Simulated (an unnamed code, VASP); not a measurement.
## One calculation of Ge, two programs

Contents of INCAR:

```
SYSTEM = Ge
PREC = Accurate
ENCUT = 520
EDIFF = 1E-7
ISMEAR = 0
SIGMA = 0.15
LREAL = .False.
LASPH = .True.
NELM = 60
ALGO = Normal
ISIF = 2
LWAVE = .False.
LCHARG = .False.
GGA = PS
NBANDS = 36
```

File KPOINTS:

```
Automatic mesh
0
Gamma
  12 12 8
  0 0 0
```

Contents of POSCAR:

```
Ge
1.0
    3.7970528728      0.0000000000      0.0000000000
   -1.8985264364      3.2883442473      0.0000000000
    0.0000000000      0.0000000000      6.4993162329
Ge
4
Direct
    0.0000000000      0.0000000000      0.0711500000
    0.0000000000      0.0000000000      0.5711500000
    0.3333333333      0.6666666667      0.8211500000
    0.6666666667      0.3333333333      0.3211500000
```

Input for the unnamed code:

```yaml
crystal:
  lattice:
    - [3.7970528728, 0.0, 0.0]
    - [-1.8985264364, 3.2883442473, 0.0]
    - [0.0, 0.0, 6.4993162329]
  atoms:
    - { symbol: Ge, position: [0.0, 0.0, 0.07115] }
    - { symbol: Ge, position: [0.0, 0.0, 0.57115] }
    - { symbol: Ge, position: [0.3333333333, 0.6666666667, 0.82115] }
    - { symbol: Ge, position: [0.6666666667, 0.3333333333, 0.32115] }
basis:
  ecutwfc: 420
kpoints:
  mp_grid: { grid: [12, 12, 8] }
hamiltonian:
  xc: pbesol
scf:
  occupations: { method: gaussian, width: 0.15 }
output:
  forces: true
  stress: true
  eigenvalues: true
```

Change from the starting cell: strain +0.000 along x and y, +0.040 along z, atoms carried along.

Alike in both runs: task single point; functional PBEsol; k mesh 12 × 12 × 8; occupations gaussian, width 0.15 eV; no spin polarisation.

|  | VASP | unnamed code |
| --- | --- | --- |
| version | VASP 6.6.1 | unnamed code |
| potentials or method | VASP PAW PBE potentials, release 64 (Ge_d) | scalar-relativistic, plane waves, PAW |
| plane-wave cutoff (eV) | 520 | 420 |
| valence electrons in the cell | 56 | 56 |

```tsv
	VASP	unnamed code	unnamed code less VASP
gap on the k mesh at the Fermi level (eV)	none	none	-
pressure (GPa)	-3.1	-3.1	-0.03
traceless stress, the component that is largest in VASP (GPa)	-0.82	-0.83	-0.005
```

VASP's potentials were made for PBE, not for PBEsol. A gap of «none» marks a metal or a gap that the smearing closes.

How long it took:

|  | unnamed code | VASP |
| --- | --- | --- |
| wall time | 5 s | not given |
| run on | 2 threads | 1 core |
| processor | Intel Xeon Platinum 8488C (Sapphire Rapids) | Intel Xeon 6975P-C (Granite Rapids) |
| launch command | `dft run input.yaml --threads 2 --pin off --max-ram 5120MiB --backend cpu --events-out ev --progress --plain --runs-dir out` | `mpirun -np 1 vasp_std > vasp.out` |

Each run was timed once on a shared host, so it is rough. A time includes anything else that the run computed. The unnamed code was a development build.
